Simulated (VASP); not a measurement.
**BN: single point with PBE+D3(BJ)**

The system is BN, a slab with vacuum.

```
CELL_PARAMETERS angstrom
2.51400 0.00000 0.00000
-1.25700 2.17719 0.00000
0.00000 0.00000 28.00000
ATOMIC_POSITIONS crystal
B 0.33333 0.66667 0.51530
N 0.66667 0.33333 0.48470
```

```yaml
Program: VASP 6.6.1
Task: single point
Functional: PBE
Dispersion: D3(BJ)
Potentials_or_basis: VASP PAW PBE potentials, release 64 (B, N)
Cutoff: 520 eV
k_mesh: 12 × 12 × 1
Occupations: gaussian, width 0.02 eV
Spin: no spin polarisation
```

```
Largest force              : 8.862 eV/Å
Band gap on the k mesh     : zero (band 4 reaches -3.73 eV, above the bottom of band 5 at -4.44 eV)
Dispersion energy per atom : -0.075 eV
```

Forces in eV/Å, atoms in the order of the input:
```
B    0.000  0.000 -8.862
N    0.000  0.000  8.862
```

Levels at points of the mesh, in eV from the Fermi level:
```
           k point  band 1  band 2  band 3  band 4  band 5  band 6  band 7  band 8  band 9
(0.00, 0.00, 0.00)  -17.41   -6.70   -0.52    0.70    0.70    3.79    4.54    5.42    6.46
(0.50, 0.00, 0.00)  -13.90   -8.07   -2.64   -1.77    0.51    5.39    9.95   10.14   10.95
```

Run time: 40 s on 1 thread of Intel(R) Xeon(R) 6975P-C (Granite Rapids), with other jobs on the host, peak memory 0.27 GiB.
